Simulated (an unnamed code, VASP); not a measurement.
## Two plane-wave programs on Si

The input INCAR:

```
SYSTEM = Si
ALGO = Normal
EDIFF = 1E-7
ENCUT = 520
GGA = PE
ISIF = 2
ISMEAR = 0
ISPIN = 2
LASPH = .True.
LCHARG = .False.
LORBIT = 11
LREAL = Auto
LWAVE = .False.
MAGMOM = 0 0 0 0 0 0 0 0 0 0 0 0 0 0 0 0 0 0 0 0 0 0 0 0 0 0 0 0 0 0 0 0 0
NBANDS = 92
NELM = 150
PREC = Accurate
SIGMA = 0.05
```

KPOINTS

```
k-points
0
Gamma
  3 3 1
  0 0 0
```

File POSCAR:

```
Si
1.0
    7.5896000000      0.0000000000      0.0000000000
   -3.7948000000      6.5727860000      0.0000000000
    0.0000000000      0.0000000000     12.7099000000
Si
33
Direct
   -0.0022358469     -0.0023231758      0.3952417664
   -0.0035269086      0.4973552275      0.4087545214
    0.4986781796     -0.0002553711      0.4090225998
    0.4982187107      0.4977371284      0.4087726753
   -0.0022035017     -0.0022755912      0.9217727906
   -0.0008405711      0.4989086357      0.9054204593
    0.4979434023     -0.0020347119      0.9050277634
    0.4970102892      0.4986857928      0.9054231508
   -0.0022781940     -0.0021829358      0.1046974767
   -0.0036788292      0.4972134726      0.0912048416
    0.4985289522     -0.0004085633      0.0909490171
    0.4982130673      0.4976303910      0.0912390640
   -0.0025150051     -0.0024882183      0.5781298494
   -0.0010338121      0.4987939744      0.5946151169
    0.4973901771     -0.0027107330      0.5949861597
    0.4969107960      0.4985559182      0.5946578612
    0.1667334776      0.3360999400      0.3424499624
    0.1673811616      0.8288522548      0.3423772666
    0.6642509461      0.3316485630      0.3431979676
    0.6593038518      0.8291339555      0.3424081841
    0.3207475371      0.1599201216      0.8438049459
    0.3314752747      0.6654102996      0.8419822301
    0.8371679888      0.1600767033      0.8437624071
    0.8358744226      0.6745753152      0.8438868036
    0.1668040503      0.3362745852      0.1575762142
    0.1671827907      0.8287229586      0.1574865977
    0.6641797504      0.3314852439      0.1568232085
    0.6592034374      0.8290313295      0.1575113705
    0.3203897993      0.1595683831      0.6562403433
    0.3311120555      0.6648900570      0.6581246060
    0.8368035098      0.1598520484      0.6561743173
    0.8358577880      0.6745567889      0.6563708904
    0.6640227422      0.3304711420      0.7497859176
```

Input for the unnamed code:

```yaml
crystal:
  lattice:
    - [7.5896, 0.0, 0.0]
    - [-3.7948, 6.572786, 0.0]
    - [0.0, 0.0, 12.7099]
  atoms:
    - { symbol: Si, position: [-0.0022358469, -0.0023231758, 0.3952417664] }
    - { symbol: Si, position: [-0.0035269086, 0.4973552275, 0.4087545214] }
    - { symbol: Si, position: [0.4986781796, -0.0002553711, 0.4090225998] }
    - { symbol: Si, position: [0.4982187107, 0.4977371284, 0.4087726753] }
    - { symbol: Si, position: [-0.0022035017, -0.0022755912, 0.9217727906] }
    - { symbol: Si, position: [-0.0008405711, 0.4989086357, 0.9054204593] }
    - { symbol: Si, position: [0.4979434023, -0.0020347119, 0.9050277634] }
    - { symbol: Si, position: [0.4970102892, 0.4986857928, 0.9054231508] }
    - { symbol: Si, position: [-0.002278194, -0.0021829358, 0.1046974767] }
    - { symbol: Si, position: [-0.0036788292, 0.4972134726, 0.0912048416] }
    - { symbol: Si, position: [0.4985289522, -0.0004085633, 0.0909490171] }
    - { symbol: Si, position: [0.4982130673, 0.497630391, 0.091239064] }
    - { symbol: Si, position: [-0.0025150051, -0.0024882183, 0.5781298494] }
    - { symbol: Si, position: [-0.0010338121, 0.4987939744, 0.5946151169] }
    - { symbol: Si, position: [0.4973901771, -0.002710733, 0.5949861597] }
    - { symbol: Si, position: [0.496910796, 0.4985559182, 0.5946578612] }
    - { symbol: Si, position: [0.1667334776, 0.33609994, 0.3424499624] }
    - { symbol: Si, position: [0.1673811616, 0.8288522548, 0.3423772666] }
    - { symbol: Si, position: [0.6642509461, 0.331648563, 0.3431979676] }
    - { symbol: Si, position: [0.6593038518, 0.8291339555, 0.3424081841] }
    - { symbol: Si, position: [0.3207475371, 0.1599201216, 0.8438049459] }
    - { symbol: Si, position: [0.3314752747, 0.6654102996, 0.8419822301] }
    - { symbol: Si, position: [0.8371679888, 0.1600767033, 0.8437624071] }
    - { symbol: Si, position: [0.8358744226, 0.6745753152, 0.8438868036] }
    - { symbol: Si, position: [0.1668040503, 0.3362745852, 0.1575762142] }
    - { symbol: Si, position: [0.1671827907, 0.8287229586, 0.1574865977] }
    - { symbol: Si, position: [0.6641797504, 0.3314852439, 0.1568232085] }
    - { symbol: Si, position: [0.6592034374, 0.8290313295, 0.1575113705] }
    - { symbol: Si, position: [0.3203897993, 0.1595683831, 0.6562403433] }
    - { symbol: Si, position: [0.3311120555, 0.664890057, 0.658124606] }
    - { symbol: Si, position: [0.8368035098, 0.1598520484, 0.6561743173] }
    - { symbol: Si, position: [0.835857788, 0.6745567889, 0.6563708904] }
    - { symbol: Si, position: [0.6640227422, 0.330471142, 0.7497859176] }
magnetization:
  spin_polarized: true
basis:
  ecutwfc: 420
  fft_grid_basis: typed
kpoints:
  mp_grid: { grid: [3, 3, 1] }
hamiltonian:
  xc: pbe
  pseudopotentials: { kind: paw }
scf:
  occupations: { method: gaussian, width: 0.05 }
  n_extra_bands: 13
output:
  forces: true
  stress: false
  eigenvalues: true
  bader: false
  write_density: false
  volumetric_format: npy
  populations: true
  band_densities:
    - { e_range: [-0.25, 0.25] }
    - { e_range: [-1.2, 0.0] }
    - { e_range: [0.0, 1.2] }
  dos:
    e_range: [-30, 8]
    de: 0.02
    method: { smearing: { sigma: 0.03, scheme: gaussian } }
    projected: { site_lists: { Si: [Si] } }
checkpoint:
  read: start.run
  write: ck
  compress: false
  write_wavefunctions: false
  write_every: 100000
```

Alike in both runs: task single point; functional PBE; k mesh 3 × 3 × 1; occupations gaussian, width 0.05 eV; collinear spin.

|  | VASP | unnamed code |
| --- | --- | --- |
| version | VASP 6.6.1 | unnamed code |
| potentials or method | VASP PAW PBE potentials, release 64 (Si) | scalar-relativistic, plane waves, PAW |
| plane-wave cutoff (eV) | 520 | 420 |
| valence electrons in the cell | 132 | 132 |

```csv
,VASP,unnamed code,unnamed code less VASP
gap on the k mesh at the Fermi level (eV),none,none,-
rms of the force components (eV/Å),0.006,0.006,-0.0004
```

Atom by atom the forces differ by 0.002 eV/Å (rms over components). A gap of «none» marks a metal or a gap that the smearing closes. The unnamed code's warnings: stability check not made.

Run times:

- unnamed code: 44 s of wall time on 4 threads of an Arm Neoverse V1, started by `dft run input.yaml --threads 4 --pin off --max-ram 10240MiB --backend cpu --events-out ev --progress --plain --runs-dir out`.

Each time is that of a single run on a host shared with other jobs, which can slow it. A run may also have computed things that aren't shown. The unnamed code was a development build.
